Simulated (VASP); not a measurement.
# Dy2H (I4/mmm) in VASP: relaxation of cell and atoms with PBE

Aim: the relaxation of cell and atoms of Dy2H with PBE.

Program: VASP 6.6.1. These are calculated values, not measurements. Logs are shortened: lines on timing, memory, paths and dates and some standing lists are left out, and cuts for length are marked.

## (1) The cell of the first run

Symmetry: I4/mmm, No. 139, tetragonal system. Conventional cell: a = 4.829 Å, b = 4.829 Å, c = 5.572 Å, α = 90.00°, β = 90.00°, γ = 90.00°. Within 3.7 Å of Dy (site symmetry -4m2) lie 6 Dy at 2.79 to 3.41 Å and 4 H at 2.79 Å. H (site symmetry 4/mmm) has 8 Dy at 2.79 Å within 3.7 Å.

The cell was generated, and may not be a known phase.

## (2) Relaxation of cell and atoms, PBE

Contents of INCAR:

```
PREC = Accurate
ENCUT = 500
EDIFF = 1E-7
ISMEAR = 0
SIGMA = 0.2
LREAL = F
LASPH = T
NELM = 200
ALGO = Normal
ISIF = 3
LWAVE = F
LCHARG = F
GGA = PE
IBRION = 2
NSW = 36
EDIFFG = -0.08
GGA_COMPAT = F
NELMIN = 4
LMAXMIX = 6
```

Contents of KPOINTS:

```
Automatic mesh
0
Gamma
  6 6 6
```

Contents of POSCAR:

```
Dy2H
1.0
   -2.4146532000      2.4146532000      2.7861088700
    2.4146532000     -2.4146532000      2.7861088700
    2.4146532000      2.4146532000     -2.7861088700
Dy H
2 1
Direct
    0.7500000000      0.2500000000      0.5000000000
    0.2500000000      0.7500000000      0.5000000000
    0.5000000000      0.5000000000      0.0000000000
```

Potentials or basis: VASP PAW PBE potentials, release 64 (Dy_3, H), 4f in core.

Launch:

```console
$ cat potpaw_PBE.64/Dy_3/POTCAR potpaw_PBE.64/H/POTCAR > POTCAR
$ mpirun -np 1 vasp_std > vasp.out
```

OUTCAR:

```text
PREC = Accurate
   ENCUT = 500
   EDIFF = 1E-7
   ISMEAR = 0
   LREAL = F
   LASPH = T
   NELM = 200
   ISIF = 3
   GGA = PE
   IBRION = 2
   NSW = 36
   EDIFFG = -0.08
   NELMIN = 4

 ion  position               nearest neighbor table
   1  0.750  0.250  0.500-   2 2.79   2 2.79   2 3.41   2 3.41   2 3.41   2 3.41
   2  0.250  0.750  0.500-   1 2.79   1 2.79   1 3.41   1 3.41   1 3.41   1 3.41
   3  0.500  0.500  0.000-

  LATTYP: Found a body centered tetragonal cell.
 ALAT       =     4.8293064000
 C/A-ratio  =     1.1538339626

  Lattice vectors:

 A1 = (  -2.4146532000,   2.4146532000,   2.7861088700)
 A2 = (   2.4146532000,  -2.4146532000,   2.7861088700)
 A3 = (   2.4146532000,   2.4146532000,  -2.7861088700)

Analysis of symmetry for initial positions (statically):
=====================================================================
 Subroutine PRICEL returns:
 Original cell was already a primitive cell.

 Routine SETGRP: Setting up the symmetry group for a
 body centered tetragonal supercell.

 Subroutine GETGRP returns: Found 16 space group operations
 (whereof 16 operations were pure point group operations)
 out of a pool of 16 trial point group operations.

The static configuration has the point symmetry D_4h.

Analysis of symmetry for dynamics (positions and initial velocities):
=====================================================================
 Subroutine PRICEL returns:
 Original cell was already a primitive cell.

 Routine SETGRP: Setting up the symmetry group for a
 body centered tetragonal supercell.

 Subroutine GETGRP returns: Found 16 space group operations
 (whereof 16 operations were pure point group operations)
 out of a pool of 16 trial point group operations.

The dynamic configuration has the point symmetry D_4h.

 Subroutine INISYM returns: Found 16 space group operations
 (whereof 16 operations are pure point group operations),
 and found     1 'primitive' translations

----------------------------------------------------------------------------------------

                                     Primitive cell

  volume of cell :      64.9782

  direct lattice vectors                    reciprocal lattice vectors
    -2.414653200  2.414653200  2.786108870     0.000000000  0.207069073  0.179461760
     2.414653200 -2.414653200  2.786108870     0.207069073  0.000000000  0.179461760
     2.414653200  2.414653200 -2.786108870     0.207069073  0.207069073  0.000000000

  length of vectors
     4.407210318  4.407210318  4.407210318     0.274014825  0.274014825  0.292839892

  position of ions in fractional coordinates (direct lattice)
     0.750000000  0.250000000  0.500000000
     0.250000000  0.750000000  0.500000000
     0.500000000  0.500000000  0.000000000

  ion indices of the primitive-cell ions
   primitive index   ion index
                 1           1
                 2           2
                 3           3

----------------------------------------------------------------------------------------

 KPOINTS: Automatic mesh

Automatic generation of k-mesh.
 Grid dimensions read from file:
 generate k-points for:    6    6    6

 Generating k-lattice:

  Cartesian coordinates                     Fractional coordinates (reciprocal lattice)
     0.000000000  0.034511512  0.029910293     0.166666667  0.000000000 -0.000000000
     0.034511512  0.000000000  0.029910293     0.000000000  0.166666667 -0.000000000
     0.034511512  0.034511512  0.000000000     0.000000000  0.000000000  0.166666667

  Length of vectors
     0.045669137  0.045669137  0.048806649

  Shift w.r.t. Gamma in fractional coordinates (k-lattice)
     0.000000000  0.000000000  0.000000000

 Subroutine IBZKPT returns following result:
 ===========================================

 Found     30 irreducible k-points:

 Following reciprocal coordinates:
            Coordinates               Weight
  0.000000  0.000000  0.000000      1.000000
  0.166667  0.000000 -0.000000      8.000000
  0.333333  0.000000 -0.000000      8.000000
  0.500000  0.000000  0.000000      4.000000
  0.166667  0.166667  0.000000      8.000000
  0.333333  0.166667 -0.000000     16.000000
[... 16 lines left out ...]
 -0.333333 -0.333333  0.166667      8.000000
 -0.166667 -0.333333  0.166667      8.000000
 [... further k-points ...]
   k-points           NKPTS =     30   k-points in BZ     NKDIM =     30   number of bands    NBANDS=     13
   number of dos      NEDOS =    301   number of ions     NIONS =      3
   total plane-waves  NPLWV =  32768
   dimension x,y,z NGX =    32 NGY =   32 NGZ =   32
   dimension x,y,z NGXF=    64 NGYF=   64 NGZF=   64
   ions per type =               2   1
   NGX,Y,Z   is equivalent  to a cutoff of  12.07, 12.07, 12.07 a.u.
   NGXF,Y,Z  is equivalent  to a cutoff of  24.14, 24.14, 24.14 a.u.
 SYSTEM =  unknown system
   PREC   = accura    normal or accurate (medium, high low for compatibility)
   ISTART =      0    job   : 0-new  1-cont  2-samecut
   ICHARG =      2    charge: 1-file 2-atom 10-const
   ISPIN  =      1    spin polarized calculation?
   LNONCOLLINEAR =      F non collinear calculations
   LSORBIT =      F    spin-orbit coupling
   LASPH  =      T    aspherical Exc in radial PAW
   ENCUT  =  500.0 eV  36.75 Ry    6.06 a.u.   8.04  8.04  8.04*2*pi/ulx,y,z
   NELM   =    200;   NELMIN=  4; NELMDL= -5     # of ELM steps
   EDIFF  = 0.1E-06   stopping-criterion for ELM
   LREAL  =      F    real-space projection
   EDIFFG = -.8E-01   stopping-criterion for IOM
   NSW    =     36    number of steps for IOM
   IBRION =      2    ionic relax: 0-MD 1-quasi-New 2-CG
   NFREE  =      1    steps in history (QN), initial steepest desc. (CG)
   ISIF   =      3    stress and relaxation
   ISYM   =      2    0-nonsym 1-usesym 2-fastsym
   POTIM  = 0.5000    time-step for ionic-motion
   TEBEG  =    0.0;   TEEND  =   0.0 temperature during run
   PSTRESS=    0.0 pullay stress
   NELECT =      19.0000    total number of electrons
   NUPDOWN=      -1.0000    fix difference up-down
   EMIN   =  10.00;   EMAX   =-10.00  energy-range for DOS
   EFERMI =   0.00;   METHOD = LEGACY
   ISMEAR =     0;   SIGMA  =   0.20  broadening in eV -4-tet -1-fermi 0-gaus
   EFERMI_NEDOS =   21; number of points for ismear=-14 and -15
   IALGO  =     38    algorithm
   IMIX   =      4    mixing-type and parameters
     AMIX     =   0.40;   BMIX     =  1.00
     AMIX_MAG =   1.60;   BMIX_MAG =  1.00
  volume/ion in A,a.u.               =      21.66       146.16
  Fermi-wavevector in a.u.,A,eV,Ry     =   1.086601  2.053378 16.064427  1.180702
  Thomas-Fermi vector in A             =   2.222742
   LORBIT       =      0    0 simple, 1 ext, 2 COOP (PROOUT), +10 PAW based schemes
   GGA     = PE    functional components
   LHFCALC =     F    Hartree Fock is set to
   AEXX    =    0.0000 exact exchange contribution
   IVDW    =     0    specifies the selected vdW correction
   LEPSILON=     F    determine dielectric tensor
   LRPA    =     F    only Hartree local field effects (RPA)
 conjugate gradient relaxation of ions
 non-spin polarized calculation
 Gauss-broadening in eV      SIGMA  =   0.20
  energy-cutoff  :      500.00
  volume of cell :       64.98
 maximum number of plane-waves:      1698
   NGX = 17   NGY = 17   NGZ = 17

--------------------------------------- Ionic step        1  -------------------------------------------

 number of electron      19.0000001 magnetization

 Free energy of the ion-electron system (eV)
  ---------------------------------------------------
  ext. energy  EPLUGINS =         0.00000000
  ---------------------------------------------------
  free energy    TOTEN  =       -10.74584396 eV

  energy without entropy =      -10.67408905  energy(sigma->0) =      -10.70996651

------------------------ aborting loop because EDIFF is reached ----------------------------------------

  FORCE on cell =-STRESS in cart. coord.  units (eV):
  Direction    XX          YY          ZZ          XY          YZ          ZX
  --------------------------------------------------------------------------------------
  -------------------------------------------------------------------------------------
  Total       -2.1192613     -2.1192613      5.7023697      0.0000000      0.0000000      0.0000000
  in kB      -52.2549550    -52.2549550    140.6042190      0.0000000      0.0000000      0.0000000
  external PRESSURE =      12.0314364 kB  Pullay stress =       0.0000000 kB
[... 170 lines left out ...]
  energy  without entropy=      -11.0979275287  energy(sigma->0) =      -11.14082646

--------------------------------------- Ionic step        6  -------------------------------------------

 number of electron      18.9999998 magnetization

 Free energy of the ion-electron system (eV)
  ---------------------------------------------------
  ext. energy  EPLUGINS =         0.00000000
  ---------------------------------------------------
  free energy    TOTEN  =       -11.19183855 eV

  energy without entropy =      -11.10775210  energy(sigma->0) =      -11.14979533

 E-fermi :   3.3177     XC(G=0):  -9.9383

 val. band max:        3.3140440116   @ k =   0.5000   0.3333  -0.0000
 cond. band min:       3.3223720145   @ k =   0.1667   0.1667   0.0000
 fundamental gap:      0.0083280029
 Fermi energy:         3.3176770733

 k-point     1 :       0.0000    0.0000    0.0000
  band No.  band energies     occupation
      1     -20.4665      2.00000
      2     -20.4436      2.00000
      3     -20.4436      2.00000
      4     -19.7747      2.00000
      5     -19.7747      2.00000
      6     -19.7524      2.00000
      7      -3.3179      2.00000
      8       2.2613      2.00000
      9       2.2613      2.00000
     10       2.3070      2.00000
     11       2.4675      2.00000
     12       2.4679      2.00000
     13       3.8548      0.00015
[... 353 lines left out ...]
 k-point    24 :      -0.1667   -0.3333    0.1667
  band No.  band energies     occupation
      1     -20.4669      2.00000
      2     -20.4593      2.00000
      3     -20.2472      2.00000
      4     -20.0562      2.00000
      5     -19.7935      2.00000
      6     -19.7853      2.00000
      7      -2.2501      2.00000
      8       1.0333      2.00000
      9       3.1047      1.86801
     10       3.4331      0.41426
     11       3.5188      0.15495
     12       3.7380      0.00296
     13       5.9283      0.00000

 [... further k-points ...]

------------------------ aborting loop because EDIFF is reached ----------------------------------------

  FORCE on cell =-STRESS in cart. coord.  units (eV):
  Direction    XX          YY          ZZ          XY          YZ          ZX
  --------------------------------------------------------------------------------------
  -------------------------------------------------------------------------------------
  Total       -0.1154449     -0.1154449     -0.0517943      0.0000000     -0.0000000      0.0000000
  in kB       -2.8508546     -2.8508546     -1.2790346      0.0000000     -0.0000000      0.0000000
  external PRESSURE =      -2.3269146 kB  Pullay stress =       0.0000000 kB
[... 18 lines left out ...]
  FREE ENERGIE OF THE ION-ELECTRON SYSTEM (eV)
  ---------------------------------------------------
  free  energy   TOTEN  =       -11.1918385537 eV

  energy  without entropy=      -11.1077520996  energy(sigma->0) =      -11.14979533

 reached required accuracy - stopping structural energy minimisation
```

It took 1.8 min on 1 thread of Intel Xeon 6975P-C (Granite Rapids), shared host; peak memory 0.19 GiB.

Results:

```
Free energy                           : -11.1918 eV
Relaxed volume                        : 21.63 Å³/atom
Relaxed cell                          : a = 4.506 Å, b = 4.506 Å, c = 4.506 Å, α = 119.82°, β = 119.82°, γ = 90.30°
Space group after relaxing (to 0.1 Å) : Fm-3m (No. 225)
Energy gained by relaxing             : 148.7 meV/atom
Ionic steps                           : 6
Pressure after relaxing               : -0.2 GPa
Band gap on the k mesh                : zero (an odd number of electrons rules out a gap without spin polarisation)
```

Step by step:
```tsv
step	energy change (eV)	largest force (eV/Å)	pressure (GPa)	volume (Å³)
1	0.0000	0.0000	1.20	64.98
2	-0.3896	0.0000	-0.79	66.18
3	-0.4306	0.0000	-1.10	66.47
4	-0.4369	0.0000	-1.16	66.57
5	-0.4379	0.0000	-1.18	66.61
6	-0.4460	0.0000	-0.23	64.88
```

Final structure:
```
Dy H
1.0
    -2.25917    2.25917    3.17800
     2.25917   -2.25917    3.17800
     2.25917    2.25917   -3.17800
Dy H
2 1
Direct
  0.75000 0.25000 0.50000
  0.25000 0.75000 0.50000
  0.50000 0.50000 0.00000
```

Levels at points of the mesh, in eV from the Fermi level:
| k point | band 7 | band 8 | band 9 | band 10 | band 11 | band 12 | band 13 |
| --- | --- | --- | --- | --- | --- | --- | --- |
| (0.00, 0.00, 0.00) | -6.64 | -1.06 | -1.06 | -1.01 | -0.85 | -0.85 | 0.54 |
| (0.50, 0.00, 0.00) | -5.07 | -1.86 | 0.88 | 0.91 | 1.15 | 1.18 | 2.58 |
| (0.50, 0.50, 0.00) | -4.93 | -2.32 | -1.06 | -0.02 | -0.01 | 2.83 | 3.64 |
| (0.50, 0.50, 0.50) | -4.93 | -2.29 | -1.03 | -0.05 | 0.01 | 2.81 | 2.81 |

Caveat: spin-orbit coupling is left out, which moves the levels of the heavy elements; the 4f electrons are frozen in the core, so they carry no moment and show no levels. Spin polarisation is off, so any magnetic state and its effect on volume and gap are missing.
